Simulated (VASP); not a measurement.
A run of VASP 6.6.1 is set up as follows.

The input INCAR:

```
SYSTEM = In2SbAs
  PREC = Accurate
  ENCUT = 500
  EDIFF = 1E-6
  ISMEAR = -1
  SIGMA = 0.05
  LREAL = .False.
  LASPH = .True.
  NELM = 120
  ALGO = Normal
  ISIF = 2
  LWAVE = .False.
  LCHARG = .False.
  GGA = PS
  NBANDS = 26
  GGA_COMPAT = .False.
```

KPOINTS

```
Automatic mesh
0
Gamma
  7 7 7
  0 0 0
```

Contents of POSCAR:

```
In2SbAs
1.0
    2.2997026867      1.3277339653      7.4987681788
   -2.2997026867      1.3277339653      7.4987681788
    0.0000000000     -2.6554679305      7.4987681788
Sb In As
1 2 1
Direct
    0.6246910000      0.6246910000      0.6246910000
    0.4951330000      0.4951330000      0.4951330000
    0.0049110000      0.0049110000      0.0049110000
    0.1252650000      0.1252650000      0.1252650000
```

Potentials or basis: VASP PAW PBE potentials, release 64 (Sb, In_d, As).

Launch:

```bash
$ cat potpaw_PBE.64/Sb/POTCAR potpaw_PBE.64/In_d/POTCAR potpaw_PBE.64/As/POTCAR > POTCAR
$ mpirun -np 1 vasp_std > vasp.out
```

**Question.** Predict the band gap on the k mesh.

**Answer.** Zero (bands 18 and 19 overlap by 0.05 eV).

**Question.** Estimate the pressure.

**Answer.** -3.5 GPa.

**Question.** What does it give for the largest force?

**Answer.** 0.039 eV/Å.

Forces on the atoms (eV/Å):
```
Sb   0.000  0.000  0.030
In   0.000  0.000  0.033
In   0.000  0.000 -0.024
As   0.000  0.000 -0.039
```

Caveat: the cell stands under tension; semilocal functionals underestimate gaps, and a narrow one can read as zero; the PAW data sets were made with another functional, which shifts forces and pressure a little; spin-orbit coupling is left out, which moves the levels of the heavy elements.

Timing: the PBEsol single point behind this (4 atoms in its input) took 6.1 min (wall time) on one MPI rank of Intel Xeon Platinum 8375C (Ice Lake). The host was shared with other jobs.
